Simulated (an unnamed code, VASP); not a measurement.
**One calculation of Te, two programs**

INCAR

```
PREC = Accurate
ENCUT = 520
EDIFF = 1E-6
ISMEAR = -1
SIGMA = 0.1
LREAL = False
LASPH = True
NELM = 100
ALGO = Normal
ISIF = 2
LWAVE = False
LCHARG = False
GGA = CA
NBANDS = 16
```

File KPOINTS:

```
regular mesh
0
Gamma
  8 8 11
```

File POSCAR:

```
Te
1.0
    5.5325454288      0.0000000000      0.0000000000
   -2.7662727144      4.7913248890      0.0000000000
    0.0000000000      0.0000000000      3.3076849381
Te
3
Direct
    1.0000000000      0.0000000000      0.0000000000
    0.3333333333      0.6666666667      0.5000000000
    0.6666666667      0.3333333333      0.5000000000
```

Input for the unnamed code:

```yaml
crystal:
  lattice:
    - [5.5325454288, 0.0, 0.0]
    - [-2.7662727144, 4.791324889, 0.0]
    - [0.0, 0.0, 3.3076849381]
  atoms:
    - { symbol: Te, position: [1.0, 0.0, 0.0] }
    - { symbol: Te, position: [0.3333333333, 0.6666666667, 0.5] }
    - { symbol: Te, position: [0.6666666667, 0.3333333333, 0.5] }
hamiltonian:
  xc: lda
  pseudopotentials:
    kind: paw
    paw:
      Te: "pseudopotentials/Te.paw"
basis:
  ecutwfc: 420
  fft_grid_basis: typed
kpoints:
  mp_grid: { grid: [8, 8, 11], shift: [0, 0, 0] }
magnetization:
  spin_polarized: false
scf:
  occupations: { method: fermi_dirac, width: 0.1 }
  lower_state_search: "off"
output:
  stress: true
  write_density: true
  write_potential: true
  elf: true
  volumetric_format: npy
```

Alike in both runs: task single point; functional LDA; k mesh 8 × 8 × 11; occupations fermi-dirac, width 0.1 eV; no spin polarisation.

|  | VASP | unnamed code |
| --- | --- | --- |
| version | VASP 6.6.1 | unnamed code |
| potentials or method | VASP PAW LDA potentials, release 64 (Te) | plane waves (420 eV) with PAW, scalar-relativistic |
| plane-wave cutoff (eV) | 520 | 420 |
| valence electrons in the cell | 18 | 48 |

The unnamed code gave:

```
pressure (GPa)                                                : -4.3
traceless stress, the component that is largest in VASP (GPa) : -1.26
```

**Question.** Estimate VASP's values.

**Answer.** Pressure (GPa): -4.3; traceless stress, the component that is largest in VASP (GPa): -1.27.

The unnamed code warns that its potentials were made for another functional, while VASP's fit it. LDA's correlation is that of Perdew and Zunger in VASP and of Perdew and Wang (1992) in the unnamed code. VASP's potentials hold 18 valence electrons a cell and the unnamed code's 48, so a difference there can come from the potentials and not from the codes.

Spin-orbit coupling is off throughout.
